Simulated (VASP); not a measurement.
# Er2AlAs3 (P-4m2) in VASP: further runs

Runs on Er2AlAs3. Level: PBE. Tasks: single point, relaxation of cell and atoms.

Program: VASP 6.6.1. These are calculated values, not measurements. Logs are shortened: lines on timing, memory, paths and dates and some standing lists are left out, and cuts for length are marked.

## 1. The cell of the first run

Symmetry: P-4m2, No. 115, tetragonal system. The conventional cell has a = 4.009 Å, b = 4.009 Å, c = 7.934 Å, α = 90.00°, β = 90.00°, γ = 90.00°. Within 3.7 Å of Er (site symmetry 2mm) lie 7 As at 2.84 to 3.20 Å and 2 Al at 3.20 Å. Al (site symmetry -4m2) has 8 As at 2.83 to 3.25 Å and 4 Er at 3.20 Å within 3.7 Å. As (site symmetry -4m2) has 4 Al at 2.83 Å and 4 Er at 3.20 Å and 4 As at 3.25 Å within 3.7 Å. Within 3.7 Å of As (site symmetry 2mm) lie 5 Er at 2.84 to 2.88 Å and 2 Al at 3.25 Å and 2 As at 3.25 Å.

The cell was generated, and may not be a known phase.

## 2. Single point, PBE

INCAR

```
ALGO = Normal
EDIFF = 1E-6
ENCUT = 500
GGA = PE
GGA_COMPAT = False
ISIF = 2
ISMEAR = 0
LASPH = True
LCHARG = False
LMAXMIX = 6
LREAL = False
LWAVE = False
NBANDS = 27
NELM = 200
PREC = Accurate
SIGMA = 0.1
```

KPOINTS

```
k-points
0
Gamma
  4 4 2
```

POSCAR

```
Er2AlAs3
1.0
    4.0088131266      0.0000000000      0.0000000000
    0.0000000000      4.0088131266      0.0000000000
    0.0000000000      0.0000000000      7.9342457506
Er Al As
2 1 3
Direct
    0.0000000000      0.5000000000      0.6851447819
    0.5000000000      0.0000000000      0.3148552181
    0.0000000000      0.0000000000      0.0000000000
    0.5000000000      0.5000000000      0.0000000000
    0.0000000000      0.5000000000      0.3225018382
    0.5000000000      0.0000000000      0.6774981618
```

Potentials or basis: VASP PAW PBE potentials, release 64 (Er_3, Al, As), 4f in core.

Run with:

```bash
cat potpaw_PBE.64/Er_3/POTCAR potpaw_PBE.64/Al/POTCAR potpaw_PBE.64/As/POTCAR > POTCAR
mpirun -np 1 vasp_std > vasp.out
```

OUTCAR:

```text
EDIFF = 1E-6
   ENCUT = 500
   GGA = PE
   ISIF = 2
   ISMEAR = 0
   LASPH = True
   LREAL = False
   NELM = 200
   PREC = Accurate

 ion  position               nearest neighbor table
   1  0.000  0.500  0.685-   6 2.84   6 2.84   6 2.84   6 2.84   5 2.88   3 3.20   4 3.20   4 3.20
                             3 3.20
   2  0.500  0.000  0.315-   5 2.84   5 2.84   5 2.84   5 2.84   6 2.88   3 3.20   3 3.20   4 3.20
                             4 3.20
   3  0.000  0.000  0.000-   4 2.83   4 2.83   4 2.83   4 2.83   2 3.20   2 3.20   1 3.20   1 3.20

   4  0.500  0.500  0.000-   3 2.83   3 2.83   3 2.83   3 2.83   2 3.20   1 3.20   1 3.20   2 3.20

   5  0.000  0.500  0.323-   2 2.84   2 2.84   2 2.84   2 2.84   1 2.88
   6  0.500  0.000  0.677-   1 2.84   1 2.84   1 2.84   1 2.84   2 2.88

  LATTYP: Found a simple tetragonal cell.
 ALAT       =     4.0088131266
 C/A-ratio  =     1.9792007011

  Lattice vectors:

 A1 = (   4.0088131266,   0.0000000000,   0.0000000000)
 A2 = (   0.0000000000,   4.0088131266,   0.0000000000)
 A3 = (   0.0000000000,   0.0000000000,   7.9342457506)

Analysis of symmetry for initial positions (statically):
=====================================================================
 Subroutine PRICEL returns:
 Original cell was already a primitive cell.

 Routine SETGRP: Setting up the symmetry group for a
 simple tetragonal supercell.

 Subroutine GETGRP returns: Found  8 space group operations
 (whereof  8 operations were pure point group operations)
 out of a pool of 16 trial point group operations.

The static configuration has the point symmetry D_2d.

Analysis of symmetry for dynamics (positions and initial velocities):
=====================================================================
 Subroutine PRICEL returns:
 Original cell was already a primitive cell.

 Routine SETGRP: Setting up the symmetry group for a
 simple tetragonal supercell.

 Subroutine GETGRP returns: Found  8 space group operations
 (whereof  8 operations were pure point group operations)
 out of a pool of 16 trial point group operations.

The dynamic configuration has the point symmetry D_2d.

 Subroutine INISYM returns: Found  8 space group operations
 (whereof  8 operations are pure point group operations),
 and found     1 'primitive' translations

[... 89 lines left out ...]
   EDIFF  = 0.1E-05   stopping-criterion for ELM
   LREAL  =      F    real-space projection
   EDIFFG = 0.1E-04   stopping-criterion for IOM
   NSW    =      0    number of steps for IOM
   IBRION =     -1    ionic relax: 0-MD 1-quasi-New 2-CG
   NFREE  =      0    steps in history (QN), initial steepest desc. (CG)
   ISIF   =      2    stress and relaxation
   ISYM   =      2    0-nonsym 1-usesym 2-fastsym
   POTIM  = 0.5000    time-step for ionic-motion
   TEBEG  =    0.0;   TEEND  =   0.0 temperature during run
   PSTRESS=    0.0 pullay stress
   NELECT =      36.0000    total number of electrons
   NUPDOWN=      -1.0000    fix difference up-down
   EMIN   =  10.00;   EMAX   =-10.00  energy-range for DOS
   EFERMI =   0.00;   METHOD = LEGACY
   ISMEAR =     0;   SIGMA  =   0.10  broadening in eV -4-tet -1-fermi 0-gaus
   EFERMI_NEDOS =   21; number of points for ismear=-14 and -15
   IALGO  =     38    algorithm
   IMIX   =      4    mixing-type and parameters
     AMIX     =   0.40;   BMIX     =  1.00
     AMIX_MAG =   1.60;   BMIX_MAG =  1.00
  volume/ion in A,a.u.               =      21.25       143.41
  Fermi-wavevector in a.u.,A,eV,Ry     =   1.073981  2.029530 15.693437  1.153435
  Thomas-Fermi vector in A             =   2.209796
   LORBIT       =      0    0 simple, 1 ext, 2 COOP (PROOUT), +10 PAW based schemes
   GGA     = PE    functional components
   LHFCALC =     F    Hartree Fock is set to
   AEXX    =    0.0000 exact exchange contribution
   IVDW    =     0    specifies the selected vdW correction
   LEPSILON=     F    determine dielectric tensor
   LRPA    =     F    only Hartree local field effects (RPA)
 non-spin polarized calculation
 Gauss-broadening in eV      SIGMA  =   0.10
  energy-cutoff  :      500.00
  volume of cell :      127.51
 maximum number of plane-waves:      3268
 NGX is ok and might be reduce to    30

 number of electron      36.0000002 magnetization

 Free energy of the ion-electron system (eV)
  ---------------------------------------------------
  ext. energy  EPLUGINS =         0.00000000
  ---------------------------------------------------
  free energy    TOTEN  =       -31.81559757 eV

  energy without entropy =      -31.80602690  energy(sigma->0) =      -31.81081223

 E-fermi :   5.1944     XC(G=0): -10.4483

 val. band max:        5.1390175278   @ k =   0.0000   0.0000   0.5000
 cond. band min:       5.2540877949   @ k =   0.5000   0.2500   0.5000
 fundamental gap:      0.1150702672
 Fermi energy:         5.1943928678

 k-point     1 :       0.0000    0.0000    0.0000
  band No.  band energies     occupation
      1     -19.4005      2.00000
      2     -19.3176      2.00000
      3     -19.2914      2.00000
      4     -19.2914      2.00000
      5     -19.2546      2.00000
      6     -19.2546      2.00000
[... 349 lines left out ...]
     26       9.6996      0.00000
     27       9.9552      0.00000

------------------------ aborting loop because EDIFF is reached ----------------------------------------

  FORCE on cell =-STRESS in cart. coord.  units (eV):
  Direction    XX          YY          ZZ          XY          YZ          ZX
  --------------------------------------------------------------------------------------
  -------------------------------------------------------------------------------------
  Total        0.2776090      0.2776090      0.3172030      0.0000000     -0.0000000      0.0000000
  in kB        3.4882434      3.4882434      3.9857551      0.0000000     -0.0000000      0.0000000
  external PRESSURE =       3.6540806 kB  Pullay stress =       0.0000000 kB

 VOLUME and BASIS-vectors are now :
 -----------------------------------------------------------------------------
  energy-cutoff  :      500.00
  volume of cell :      127.51
      direct lattice vectors                 reciprocal lattice vectors
     4.008813127  0.000000000  0.000000000     0.249450391  0.000000000  0.000000000
     0.000000000  4.008813127  0.000000000     0.000000000  0.249450391  0.000000000
     0.000000000  0.000000000  7.934245751     0.000000000  0.000000000  0.126035925

 POSITION                                       TOTAL-FORCE (eV/Angst)
 -----------------------------------------------------------------------------------
      0.00000      2.00441      5.43611         0.000000     -0.000000     -0.004260
      2.00441      0.00000      2.49814         0.000000      0.000000      0.004260
      0.00000      0.00000      0.00000         0.000000     -0.000000      0.000000
      2.00441      2.00441      0.00000         0.000000      0.000000      0.000000
      0.00000      2.00441      2.55881        -0.000000     -0.000000      0.002056
      2.00441      0.00000      5.37544         0.000000     -0.000000     -0.002056
 -----------------------------------------------------------------------------------
    total drift:                                0.000000      0.000000     -0.000000

  FREE ENERGIE OF THE ION-ELECTRON SYSTEM (eV)
  ---------------------------------------------------
  free  energy   TOTEN  =       -31.8155975668 eV

  energy  without entropy=      -31.8060268982  energy(sigma->0) =      -31.81081223
```

OSZICAR:

```text
N       E                     dE             d eps       ncg     rms          rms(c)
DAV:   1     0.168435008029E+03    0.16844E+03   -0.14382E+04  1101   0.120E+03
DAV:   2    -0.167176689883E+02   -0.18515E+03   -0.17638E+03  1159   0.478E+02
DAV:   3    -0.316780137099E+02   -0.14960E+02   -0.14322E+02  1124   0.138E+02
DAV:   4    -0.322076552086E+02   -0.52964E+00   -0.52251E+00  1112   0.182E+01
DAV:   5    -0.322212070123E+02   -0.13552E-01   -0.13526E-01  1176   0.387E+00    0.335E+01
DAV:   6    -0.318082852775E+02    0.41292E+00   -0.92544E-01  1184   0.697E+00    0.202E+01
DAV:   7    -0.318392836567E+02   -0.30998E-01   -0.66557E-01  1136   0.655E+00    0.146E+00
DAV:   8    -0.318159837317E+02    0.23300E-01   -0.12440E-01  1120   0.210E+00    0.356E-01
DAV:   9    -0.318156386284E+02    0.34510E-03   -0.14440E-02  1096   0.103E+00    0.169E-01
DAV:  10    -0.318155935916E+02    0.45037E-04   -0.15639E-03  1000   0.257E-01    0.810E-02
DAV:  11    -0.318155990116E+02   -0.54199E-05   -0.24510E-04  1096   0.119E-01    0.418E-02
DAV:  12    -0.318155993560E+02   -0.34442E-06   -0.36119E-05  1008   0.443E-02    0.112E-02
DAV:  13    -0.318155978881E+02    0.14679E-05   -0.10767E-05  1000   0.253E-02    0.477E-03
DAV:  14    -0.318155975668E+02    0.32131E-06   -0.46907E-07   528   0.840E-03
   1 F= -.31815598E+02 E0= -.31810812E+02  d E =-.957067E-02
```

Wall time 30 s (1 thread of AMD EPYC 9R45 (Zen 5), shared host); peak memory 0.2 GiB.

What came out:

```
Free energy            : -31.8156 eV
Pressure               : 0.4 GPa
Largest force          : 0.004 eV/Å
Band gap on the k mesh : zero (bands 18 and 19 overlap by 0.72 eV)
```

Forces in eV/Å, atoms in the order of the input:
```
Er   0.000  0.000 -0.004
Er   0.000  0.000  0.004
Al   0.000  0.000  0.000
As   0.000  0.000  0.000
As   0.000  0.000  0.002
As   0.000  0.000 -0.002
```

Levels at points of the mesh, in eV from the Fermi level:
```
           k point  band 15  band 16  band 17  band 18  band 19  band 20  band 21  band 22
(0.00, 0.00, 0.00)    -0.68    -0.68    -0.59    -0.33    -0.33     0.37     1.23     2.42
(0.50, 0.00, 0.00)    -2.26    -1.94    -0.93    -0.19     1.38     1.50     1.66     1.88
(0.50, 0.50, 0.00)    -2.64    -2.57    -1.74    -1.74     0.53     1.52     1.58     2.58
(0.00, 0.00, 0.50)    -0.93    -0.93    -0.75    -0.06     0.52     0.52     1.53     1.76
(0.50, 0.00, 0.50)    -2.41    -2.28    -0.70    -0.45     1.01     1.73     2.38     2.64
(0.50, 0.50, 0.50)    -1.94    -1.33    -1.00    -0.63    -0.63    -0.59     2.93     2.93
```

Caveat: the k points lie up to 0.40 Å⁻¹ apart, too coarse for converged energies and pressures of a metal; spin-orbit coupling is left out, which moves the levels of the heavy elements; the 4f electrons are frozen in the core, so they carry no moment and show no levels. Spin polarisation is off, so any magnetic state and its effect on volume and gap are missing.

## 3. Single point, PBE

This run uses another cell than the first one, of 22.40 Å³/atom.

INCAR

```
SYSTEM = Er2AlAs3
PREC     = Accurate       ! precision mode
ENCUT    = 500            ! plane-wave cutoff, eV
EDIFF    = 1E-6           ! SCF threshold, eV
ISMEAR   = 0              ! smearing method
SIGMA    = 0.1            ! smearing width, eV
LREAL    = .FALSE.        ! projectors in reciprocal space
LASPH    = .TRUE.         ! aspherical terms in the spheres
NELM     = 200            ! most SCF steps
ALGO     = Normal         ! electronic algorithm
ISIF     = 2              ! what is computed and relaxed
LWAVE    = .FALSE.        ! write WAVECAR
LCHARG   = .TRUE.         ! write CHGCAR
GGA      = PE             ! functional
LELF     = .TRUE.         ! ELF
LVHAR    = .TRUE.       
NBANDS   = 27             ! bands
GGA_COMPAT= .FALSE.      
LMAXMIX  = 6              ! l up to which the mixer works
```

KPOINTS

```
regular mesh
0
G
  4 4 2
  0 0 0
```

POSCAR

```
Er2AlAs3
1.0
    3.9340869500      0.0000000000      0.0000000000
    0.0000000000      3.9340869500      0.0000000000
    0.0000000000      0.0000000000      8.6831660200
Er Al As
2 1 3
Direct
    0.0000000000      0.5000000000      0.7365000200
    0.5000000000      0.0000000000      0.2634999800
    0.0000000000      0.0000000000      0.0000000000
    0.5000000000      0.5000000000      0.0000000000
    0.0000000000      0.5000000000      0.3835000100
    0.5000000000      0.0000000000      0.6164999900
```

Potentials or basis: VASP PAW PBE potentials, release 64 (Er_3, Al, As), 4f in core.

Run with:

```bash
cat potpaw_PBE.64/Er_3/POTCAR potpaw_PBE.64/Al/POTCAR potpaw_PBE.64/As/POTCAR > POTCAR
mpirun -np 1 vasp_std > vasp.out
```

Wall time 31 s (1 thread of AMD EPYC 9R45 (Zen 5), shared host); peak memory 0.21 GiB.

The run converged. Its results:

* Free energy: -30.7797 eV
* Pressure: -1.8 GPa
* Largest force: 1.359 eV/Å
* Band gap on the k mesh: zero (bands 18 and 19 overlap by 1.80 eV)

Forces on the atoms (eV/Å):
```
Er   0.000  0.000 -1.359
Er   0.000  0.000  1.359
Al   0.000  0.000  0.000
As   0.000  0.000  0.000
As   0.000  0.000 -0.410
As   0.000  0.000  0.410
```

Stress tensor (GPa, compression positive):
```
-2.15  0.00  0.00
 0.00 -2.15  0.00
 0.00  0.00 -0.96
```

Levels at points of the mesh, in eV from the Fermi level:
```csv
k point,band 15,band 16,band 17,band 18,band 19,band 20,band 21,band 22
"(0.00, 0.00, 0.00)",-0.92,-0.92,-0.30,1.07,1.09,1.09,1.50,1.72
"(0.50, 0.00, 0.00)",-0.93,-0.83,-0.58,-0.50,0.27,1.42,1.54,1.99
"(0.50, 0.50, 0.00)",-1.88,-1.73,-1.73,-0.88,-0.69,-0.09,4.37,4.68
"(0.00, 0.00, 0.50)",-0.98,-0.98,-0.50,-0.22,1.12,1.12,1.99,2.94
"(0.50, 0.00, 0.50)",-1.33,-0.87,-0.28,-0.13,0.32,1.70,2.18,2.26
"(0.50, 0.50, 0.50)",-1.87,-1.12,-1.12,-0.82,-0.73,-0.18,2.68,2.68
```

Caveat: the k points lie up to 0.40 Å⁻¹ apart, too coarse for converged energies and pressures of a metal; spin-orbit coupling is left out, which moves the levels of the heavy elements; the 4f electrons are frozen in the core, so they carry no moment and show no levels; forces of over 1 eV/Å act on the atoms, so gaps and moduli don't describe the material at rest. Spin polarisation is off, so any magnetic state and its effect on volume and gap are missing.

## 4. Relaxation of cell and atoms, PBE

This run uses another cell than the first one, of 22.40 Å³/atom.

INCAR

```
SYSTEM = Er2AlAs3
ALGO = Normal
EDIFF = 1E-7
EDIFFG = -0.04
ENCUT = 500
GGA = PE
GGA_COMPAT = .False.
IBRION = 2
ISIF = 3
ISMEAR = 0
LASPH = .True.
LCHARG = .False.
LMAXMIX = 6
LREAL = .False.
LWAVE = .False.
NELM = 200
NELMIN = 4
NSW = 90
PREC = Accurate
SIGMA = 0.1
```

KPOINTS

```
k-points
0
Gamma
  4 4 2
  0 0 0
```

POSCAR is that of step 3.

Potentials or basis: VASP PAW PBE potentials, release 64 (Er_3, Al, As), 4f in core.

Run with:

```bash
cat potpaw_PBE.64/Er_3/POTCAR potpaw_PBE.64/Al/POTCAR potpaw_PBE.64/As/POTCAR > POTCAR
mpirun -np 1 vasp_std > vasp.out
```

OUTCAR:

```text
SYSTEM = Er2AlAs3
   EDIFF = 1E-7
   EDIFFG = -0.04
   ENCUT = 500
   GGA = PE
   IBRION = 2
   ISIF = 3
   ISMEAR = 0
   LASPH = .True.
   LREAL = .False.
   NELM = 200
   NELMIN = 4
   NSW = 90
   PREC = Accurate

 ion  position               nearest neighbor table
   1  0.000  0.500  0.737-   6 2.97   6 2.97   6 2.97   6 2.97   4 3.02   4 3.02   3 3.02   3 3.02
                             5 3.07
   2  0.500  0.000  0.263-   5 2.97   5 2.97   5 2.97   5 2.97   4 3.02   3 3.02   3 3.02   4 3.02
                             6 3.07
   3  0.000  0.000  0.000-   4 2.78   4 2.78   4 2.78   4 2.78   2 3.02   2 3.02   1 3.02   1 3.02

   4  0.500  0.500  0.000-   3 2.78   3 2.78   3 2.78   3 2.78   2 3.02   1 3.02   1 3.02   2 3.02

   5  0.000  0.500  0.384-   2 2.97   2 2.97   2 2.97   2 2.97   1 3.07
   6  0.500  0.000  0.616-   1 2.97   1 2.97   1 2.97   1 2.97   2 3.07

  LATTYP: Found a simple tetragonal cell.
 ALAT       =     3.9340869500
[... 602 lines left out ...]
     22       6.8097      0.00000

[... ionic steps 4 to 19 ...]

--------------------------------------- Ionic step       20  -------------------------------------------

 number of electron      36.0000003 magnetization

------------------------ aborting loop because EDIFF is reached ----------------------------------------
[... 75 lines left out ...]
--------------------------------------- Ionic step       22  -------------------------------------------

 number of electron      36.0000003 magnetization

 Free energy of the ion-electron system (eV)
  ---------------------------------------------------
  ext. energy  EPLUGINS =         0.00000000
  ---------------------------------------------------
  free energy    TOTEN  =       -31.81652339 eV

  energy without entropy =      -31.80719220  energy(sigma->0) =      -31.81185779

 E-fermi :   5.1535     XC(G=0): -10.4262

 val. band max:        5.0937283888   @ k =   0.0000   0.0000   0.5000
 cond. band min:       5.2115481603   @ k =   0.5000   0.2500   0.5000
 fundamental gap:      0.1178197715
 Fermi energy:         5.1535142848

 k-point     1 :       0.0000    0.0000    0.0000
  band No.  band energies     occupation
      1     -19.4552      2.00000
      2     -19.3745      2.00000
      3     -19.3467      2.00000
      4     -19.3467      2.00000
      5     -19.3105      2.00000
      6     -19.3105      2.00000
[... 322 lines left out ...]
  FREE ENERGIE OF THE ION-ELECTRON SYSTEM (eV)
  ---------------------------------------------------
  free  energy   TOTEN  =       -31.8165233861 eV

  energy  without entropy=      -31.8071921967  energy(sigma->0) =      -31.81185779

 reached required accuracy - stopping structural energy minimisation
```

It took 6.2 min on 1 thread of AMD EPYC 9R45 (Zen 5), shared host; peak memory 0.23 GiB.

What came out:

- Free energy: -31.8165 eV
- Relaxed volume: 21.36 Å³/atom
- Relaxed cell: a = 4.013 Å, b = 4.013 Å, c = 7.957 Å, α = 90.00°, β = 90.00°, γ = 90.00°
- Space group after relaxing (to 0.1 Å): P-4m2 (No. 115)
- Energy gained by relaxing: 172.8 meV/atom
- Ionic steps: 22
- Pressure after relaxing: 0.0 GPa
- Largest force after relaxing: 0.018 eV/Å
- Band gap on the k mesh: zero (bands 18 and 19 overlap by 0.73 eV)

Forces in eV/Å, atoms in the order of the input:
```
Er   0.000  0.000 -0.013
Er   0.000  0.000  0.013
Al   0.000  0.000  0.000
As   0.000  0.000  0.000
As   0.000  0.000  0.018
As   0.000  0.000 -0.018
```

The path:
| step | energy change (eV) | largest force (eV/Å) | pressure (GPa) | volume (Å³) |
| --- | --- | --- | --- | --- |
| 1 | 0.0000 | 1.3589 | -1.75 | 134.39 |
| 2 | -0.1856 | 0.9839 | 0.84 | 129.67 |
| 3 | -0.2407 | 0.7321 | 3.71 | 125.51 |
| 4 | -0.3705 | 0.7030 | 2.72 | 127.13 |
| 5 | -0.6230 | 0.8045 | 0.54 | 132.09 |
| 6 | -0.4731 | 0.9299 | -2.26 | 142.39 |
| 7 | -0.6624 | 0.7483 | -0.57 | 135.57 |
| 8 | -0.6635 | 0.7543 | -0.43 | 135.09 |
| 9 | -0.7266 | 0.6235 | -0.68 | 134.87 |
| 10 | -0.8599 | 0.3295 | -1.32 | 134.14 |
| 11 | -0.9539 | 0.3293 | -2.54 | 132.38 |
| 12 | -0.9597 | 0.2765 | -1.85 | 133.31 |
| 13 | -0.9812 | 0.2798 | -2.18 | 132.92 |
| 14 | -0.9769 | 0.2752 | 2.80 | 123.57 |
| 15 | -1.0180 | 0.2895 | 0.07 | 128.24 |
| 16 | -1.0287 | 0.1800 | -0.11 | 128.25 |
| 17 | -1.0321 | 0.0740 | -0.26 | 128.25 |
| 18 | -1.0343 | 0.0677 | 0.52 | 127.17 |
| 19 | -1.0350 | 0.0667 | 0.27 | 127.52 |
| 20 | -1.0363 | 0.0581 | -0.08 | 128.24 |
| 21 | -1.0363 | 0.0584 | -0.08 | 128.22 |
| 22 | -1.0368 | 0.0180 | 0.00 | 128.15 |

Final structure:
```cif
data_structure
_symmetry_space_group_name_H-M 'P 1'
_symmetry_Int_Tables_number 1
_cell_length_a 4.0131
_cell_length_b 4.0131
_cell_length_c 7.9572
_cell_angle_alpha 90.000
_cell_angle_beta 90.000
_cell_angle_gamma 90.000
_cell_volume 128.15
loop_
_atom_site_label
_atom_site_type_symbol
_atom_site_fract_x
_atom_site_fract_y
_atom_site_fract_z
_atom_site_occupancy
Er1 Er 0.00000 0.50000 0.68518 1
Er2 Er 0.50000 0.00000 0.31482 1
Al1 Al 0.00000 0.00000 0.00000 1
As1 As 0.50000 0.50000 0.00000 1
As2 As 0.00000 0.50000 0.32247 1
As3 As 0.50000 0.00000 0.67753 1
```

Caveat: the k points lie up to 0.39 Å⁻¹ apart in the final cell, too coarse for converged energies and pressures of a metal; spin-orbit coupling is left out, which moves the levels of the heavy elements; the 4f electrons are frozen in the core, so they carry no moment and show no levels. Spin polarisation is off, so any magnetic state and its effect on volume and gap are missing.

(Part 1 of 2 ends here.)

The gap in the log of VASP goes by the Fermi energy; the results here count the filled bands.